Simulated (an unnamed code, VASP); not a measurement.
# MgV2C4O12: VASP beside the unnamed code

```xyz
19
Lattice="4.4050 -4.3200 0.0000 4.4050 4.3200 0.0000 -2.0012 0.0000 5.5215" Properties=species:S:1:pos:R:3 pbc="T T T"
Mg    4.4050   -0.8307    0.0000
V     3.4044   -2.6316    2.7607
V     4.4050    2.6328    0.0000
C     0.9600   -0.8143    2.6783
C    -0.0553    0.8152    5.3171
C     5.8488   -0.8143    2.8432
C     6.8641    0.8152    0.2044
O     3.1259   -2.4913    0.7143
O    -0.5211   -0.3617    5.3228
O     0.4792    0.3665    2.7297
O     2.0191   -1.1106    3.4126
O     3.6829   -2.4913    4.8072
O     3.1530    0.9754    0.2454
O     4.7897   -1.1106    2.1088
O     1.9371    2.5881    3.5933
O     3.6558    0.9754    5.2761
O     7.3299   -0.3617    0.1986
O     6.3296    0.3665    2.7918
O     4.8717    2.5881    1.9282
```

Alike in both runs: task electric field gradients; functional PBE; k mesh 4 × 4 × 4; occupations fermi-dirac, width 0.02 eV; collinear spin.

|  | VASP | unnamed code |
| --- | --- | --- |
| version | VASP 6.6.1 | unnamed code |
| potentials or method | VASP PAW PBE potentials, release 64 (Mg, V_sv, C, O) | plane-wave PAW, scalar-relativistic |
| plane-wave cutoff (eV) | 520 | 420 |
| valence electrons in the cell | 116 | 124 |

```tsv
	VASP	unnamed code	unnamed code less VASP
pressure (GPa)	-2.0	-2.8	-0.82
traceless stress, the component that is largest in VASP (GPa)	-0.13	0.41	+0.538
rms of the force components (eV/Å)	0.200	0.146	-0.0535
net moment per atom (μB)	0.21	0.21	0.000
size of the moment on the site where the two differ most (μB)	1.89	1.55	-0.340
size of Vzz on the site where it differs most (V/Å²)	51.4	61.8	+10.43
```

Site moments also hang on the region over which each program counts them. Atom by atom the forces differ by 0.110 eV/Å (rms over components). One of these differences is far larger than is usual between the two programs; its cause wasn't traced. VASP's potentials hold 116 valence electrons a cell and the unnamed code's 124, so a difference there can come from the potentials and not from the codes.

How long it took:

- unnamed code: 111 s of wall time on 2 threads of an Intel Xeon Platinum 8259CL (Skylake/Cascade Lake), started by `dft run input.yaml --threads 2 --pin off --max-ram 5120MiB --backend cpu --events-out ev --progress --plain --runs-dir out`.

Each run was timed once on a shared host, so it is rough. A run may also have computed things that aren't shown. The unnamed code was a development build. These times show the scale of the cost.
